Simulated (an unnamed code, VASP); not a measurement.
**One calculation of SiC2, two programs**

```
Si C
1.0
     2.45388    0.00000    0.00000
     0.00000    4.23886    0.00000
    -0.66527    0.00000    9.59144
Si C
2 4
Cartesian
  1.2142 0.0000 8.9506
  1.8790 2.1194 0.6460
  0.8749 0.7067 4.7949
  2.1018 2.8262 4.7939
  2.1018 1.4127 4.7939
  0.8749 3.5321 4.7949
```

Change from the starting cell: the structure that the rattled cell fell into.

Alike in both runs: task single point; functional PBE; k mesh 8 × 4 × 2; occupations gaussian, width 0.1 eV; collinear spin.

```csv
,VASP,unnamed code
version,VASP 6.6.1,unnamed code
potentials or method,"VASP PAW PBE potentials, release 64 (Si, C)","scalar-relativistic, plane waves, PAW"
plane-wave cutoff (eV),520,420
valence electrons in the cell,24,24
```

The unnamed code gave:

* gap on the k mesh at the Fermi level (eV): none
* pressure (GPa): 0.0
* traceless stress, the component that is largest in VASP (GPa): -0.02
* net moment per atom (μB): 0.00

Problem. Estimate VASP's values.

Solution. gap on the k mesh at the Fermi level (eV): none; pressure (GPa): 0.1; traceless stress, the component that is largest in VASP (GPa): 0.07; net moment per atom (μB): 0.00.

A gap of «none» marks a metal or a gap that the smearing closes. The unnamed code's warnings: seeded moment not kept.

The k mesh is coarse, so the values compare programs but aren't converged.

Cost of the runs:

|  | VASP | unnamed code |
| --- | --- | --- |
| wall time | not given | 11 s |
| run on | 1 core | 1 thread |
| processor | Intel Xeon 6975P-C (Granite Rapids) | Intel Xeon 6975P-C (Granite Rapids) |
| launch command | `mpirun -np 1 vasp_std > vasp.out` | `dft run input.yaml --threads 1 --pin off --max-ram 2560MiB --backend cpu --events-out ev --progress --plain --runs-dir out` |

Each time is that of a single run on a host shared with other jobs, which can slow it. A run may also have computed things that aren't shown. The unnamed code was a development build. These times show the scale of the cost.
